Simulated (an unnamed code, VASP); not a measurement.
**Two plane-wave programs on FeNi2**

```
CELL_PARAMETERS angstrom
1.84928 -2.15045 0.00000
1.84928 2.15045 0.00000
0.00000 0.00000 3.85291
ATOMIC_POSITIONS crystal
Fe 0.00000 0.00000 0.50000
Ni 0.00000 0.00000 0.00000
Ni 0.50000 0.50000 0.00000
```

Alike in both runs: task relaxation of cell and atoms; functional PBE; k mesh 6 × 6 × 4; occupations gaussian, width 0.1 eV; collinear spin.

|  | VASP | unnamed code |
| --- | --- | --- |
| version | VASP 6.6.1 | unnamed code |
| potentials or method | VASP PAW PBE potentials, release 64 (Fe, Ni), cutoff 600 eV | scalar-relativistic, plane waves, PAW |
| valence electrons in the cell | 28 | 52 |

The unnamed code gave:

- gap on the k mesh at the Fermi level, each at its own relaxed structure (eV): none
- net moment per atom (μB): 1.47
- size of the moment on the site where the two differ most (μB): 3.04
- relaxed volume (Å³/atom): 15.05
- relaxed cell length with the largest relative difference (Å): 4.487

Question: Estimate VASP's values.

Answer: gap on the k mesh at the Fermi level, each at its own relaxed structure (eV): none; net moment per atom (μB): 1.47; size of the moment on the site where the two differ most (μB): 3.16; relaxed volume (Å³/atom): 15.01; relaxed cell length with the largest relative difference (Å): 4.480.

Site moments also hang on the region over which each program counts them. A gap of «none» marks a metal or a gap that the smearing closes. VASP's potentials hold 28 valence electrons a cell and the unnamed code's 52, so a difference there can come from the potentials and not from the codes.

The k mesh is coarse, so the values compare programs but aren't converged. Noted on VASP's run: the volume moved by over 15 %.

Run times:

- unnamed code: 26 s of wall time on 4 threads of an Arm Neoverse V1, started by `dft run input.yaml --threads 4 --pin off --max-ram 8192MiB --backend cpu --events-out ev --progress --plain --runs-dir out`.

Each run was timed once on a host shared with other jobs, which can slow it. The unnamed code's time covers its whole relaxation, of 11 steps. The unnamed code was a development build.
